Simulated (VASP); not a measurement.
Ta3Ga, 4 atoms in the cell. Symmetry: Pm-3m, No. 221, cubic system. Conventional cell: a = 4.043 Å, b = 4.043 Å, c = 4.043 Å, α = 90.00°, β = 90.00°, γ = 90.00°. Within 3.8 Å of Ta (site symmetry 4/mmm) lie 8 Ta at 2.86 Å and 4 Ga at 2.86 Å. Within 3.8 Å of Ga (site symmetry m-3m) lie 12 Ta at 2.86 Å. 

| Property | Result |
| --- | --- |
| Program | VASP 6.6.1 |
| Task | relaxation of cell and atoms |
| Functional | r2SCAN |
| Potentials or basis | VASP PAW PBE potentials, release 64 (Ta_pv, Ga_d) |
| Cutoff | 600 eV |
| k mesh | 4 × 4 × 4 |
| Occupations | gaussian, width 0.1 eV |
| Spin | no spin polarisation |
| Dipole correction | no |
| Further INCAR settings | ALGO = Normal; EDIFF = 1e-07; IBRION = 2; EDIFFG = -0.04; NSW = 90; ISIF = 3 |

Potentials or basis: VASP PAW PBE potentials, release 64 (Ta_pv, Ga_d).

The run is started by

```bash
$ cat potpaw_PBE.64/Ta_pv/POTCAR potpaw_PBE.64/Ga_d/POTCAR > POTCAR
$ cp INCAR.step1 INCAR
$ mpirun -np 1 vasp_std > vasp.out
$ cp INCAR.step2 INCAR
$ mpirun -np 1 vasp_std > vasp.out
```

Hardware: 1 thread of Intel Xeon 8481C (shared host).

Q: How long does it take, and how much memory?

A: Wall time 2.3 min on 1 thread of Intel Xeon 8481C (shared host), peak memory 0.21 GiB. Counts: k points 10, ion steps 3.
